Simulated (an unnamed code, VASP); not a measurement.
BaMg3S4 in VASP and in the unnamed code

File INCAR:

```
PREC = Accurate
ENCUT = 520
EDIFF = 1E-6
ISMEAR = 0
SIGMA = 0.01
LREAL = False
LASPH = True
NELM = 100
ALGO = Normal
ISIF = 2
LWAVE = False
LCHARG = False
GGA = PE
NBANDS = 30
```

File KPOINTS:

```
regular mesh
0
Gamma
  4 4 4
```

Contents of POSCAR:

```
BaMg3S4
1.0
    5.7976381210      0.0000000000      0.0000000000
    0.0000000000      5.7976381210      0.0000000000
    0.0000000000      0.0000000000      5.7976381210
Mg S Ba
3 4 1
Direct
    0.5000000000      0.0000000000      0.0000000000
    0.0000000000      0.5000000000      0.0000000000
    0.0000000000      0.0000000000      0.5000000000
    0.0000000000      0.5000000000      0.5000000000
    0.5000000000      0.0000000000      0.5000000000
    0.5000000000      0.5000000000      0.0000000000
    0.0000000000      0.0000000000      0.0000000000
    0.5000000000      0.5000000000      0.5000000000
```

Input for the unnamed code:

```yaml
crystal:
  lattice:
    - [5.797638121, 0.0, 0.0]
    - [0.0, 5.797638121, 0.0]
    - [0.0, 0.0, 5.797638121]
  atoms:
    - { symbol: Mg, position: [0.5, 0.0, 0.0] }
    - { symbol: S, position: [0.0, 0.5, 0.5] }
    - { symbol: Mg, position: [0.0, 0.5, 0.0] }
    - { symbol: S, position: [0.5, 0.0, 0.5] }
    - { symbol: Mg, position: [0.0, 0.0, 0.5] }
    - { symbol: S, position: [0.5, 0.5, 0.0] }
    - { symbol: Ba, position: [0.5, 0.5, 0.5] }
    - { symbol: S, position: [0.0, 0.0, 0.0] }
kpoints:
  mp_grid: { grid: [4, 4, 4] }
hamiltonian:
  xc: pbe
scf:
  occupations: { method: fixed }
  n_extra_bands: 6
output:
  forces: true
  stress: true
  eigenvalues: true
```

Alike in both runs: task single point; functional PBE; k mesh 4 × 4 × 4; no spin polarisation.

|  | VASP | unnamed code |
| --- | --- | --- |
| version | VASP 6.6.1 | unnamed code |
| potentials or method | VASP PAW PBE potentials, release 64 (Mg, S, Ba_sv) | plane waves, PAW |
| plane-wave cutoff (eV) | 520 | 420 |
| occupations | gaussian, width 0.01 eV | fixed |
| valence electrons in the cell | 40 | 64 |

The unnamed code gave:

| Quantity | Value |
| --- | --- |
| gap on the k mesh at the Fermi level (eV) | 0.99 |
| pressure (GPa) | -2.9 |

Estimate VASP's values.

gap on the k mesh at the Fermi level (eV): 0.94; pressure (GPa): -2.5.

VASP's potentials hold 40 valence electrons a cell and the unnamed code's 64, so a difference there can come from the potentials and not from the codes.

Spin-orbit coupling is off throughout.

Cost of the runs:

- unnamed code: 1.9 s of wall time on 2 threads of an Intel Xeon 6975P-C (Granite Rapids), started by `dft run input.yaml --threads 2 --pin off --max-ram 3686MiB --backend cpu --events-out ev --progress --plain --runs-dir out`.

Each run was timed once on a shared host, so it is rough. A time includes anything else that the run computed. The unnamed code was a development build. These times show the scale of the cost.
